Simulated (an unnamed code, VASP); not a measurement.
## Two plane-wave programs on MgS

INCAR

```
SYSTEM = MgS
  ALGO = Normal
  EDIFF = 1E-6
  ENCUT = 520
  GGA = PE
  ISIF = 2
  ISMEAR = -1
  LASPH = .TRUE.
  LCHARG = .FALSE.
  LREAL = .FALSE.
  LWAVE = .FALSE.
  NBANDS = 16
  NELM = 60
  PREC = Accurate
  SIGMA = 0.02
```

File KPOINTS:

```
k-points
0
G
  12 12 4
  0 0 0
```

The input POSCAR:

```
MgS
1.0
    4.0286648135      0.0000000000      0.0000000000
   -2.0143324067      3.4889260718      0.0000000000
    0.0000000000      0.0000000000      6.4542161908
Mg S
2 2
Direct
    0.6666666667      0.3333333333      0.4971196674
    0.3333333333      0.6666666667      0.9971196674
    0.3333333333      0.6666666667      0.3778793326
    0.6666666667      0.3333333333      0.8778793326
```

Input for the unnamed code:

```yaml
crystal:
  lattice:
    - [4.0286648135, 0.0, 0.0]
    - [-2.0143324067, 3.4889260718, 0.0]
    - [0.0, 0.0, 6.4542161908]
  atoms:
    - { symbol: Mg, position: [0.6666666667, 0.3333333333, 0.4971196674] }
    - { symbol: Mg, position: [0.3333333333, 0.6666666667, 0.9971196674] }
    - { symbol: S, position: [0.3333333333, 0.6666666667, 0.3778793326] }
    - { symbol: S, position: [0.6666666667, 0.3333333333, 0.8778793326] }
kpoints:
  mp_grid: { grid: [12, 12, 4] }
  band_path:
    path:
      - [0.0, 0.0, 0.0]
      - [0.5, 0.0, 0.0]
      - [0.3333333333, 0.3333333333, 0.0]
      - [0.0, 0.0, 0.5]
      - [0.5, 0.0, 0.5]
      - [0.3333333333, 0.3333333333, 0.5]
    npoints: 1
hamiltonian:
  xc: pbe
scf:
  occupations: { method: fermi_dirac, width: 0.02 }
  n_extra_bands: 5
output:
  forces: true
  stress: true
  eigenvalues: true
```

Alike in both runs: task single point; functional PBE; k mesh 12 × 12 × 4; occupations fermi-dirac, width 0.02 eV; no spin polarisation.

|  | VASP | unnamed code |
| --- | --- | --- |
| version | VASP 6.6.1 | unnamed code |
| potentials or method | VASP PAW PBE potentials, release 64 (Mg, S) | plane waves, PAW |
| plane-wave cutoff (eV) | 520 | 420 |
| valence electrons in the cell | 16 | 32 |

VASP gave:

- gap on the k mesh at the Fermi level (eV): 3.46
- pressure (GPa): 0.9

**Question.** What did the unnamed code give for the same quantities?

**Answer.** gap on the k mesh at the Fermi level (eV): 3.47; pressure (GPa): 1.1.

VASP's potentials hold 16 valence electrons a cell and the unnamed code's 32, so a difference there can come from the potentials and not from the codes.

Time and hardware:

- unnamed code: 1.6 s of wall time on 4 threads of an Intel Xeon 6975P-C (Granite Rapids), started by `dft run input.yaml --threads 4 --pin off --max-ram 4608MiB --backend cpu --events-out ev --progress --plain --runs-dir out`.

Each time is that of a single run on a shared host, so it is rough. A run may also have computed things that aren't shown. The unnamed code was a development build. These times show the scale of the cost.
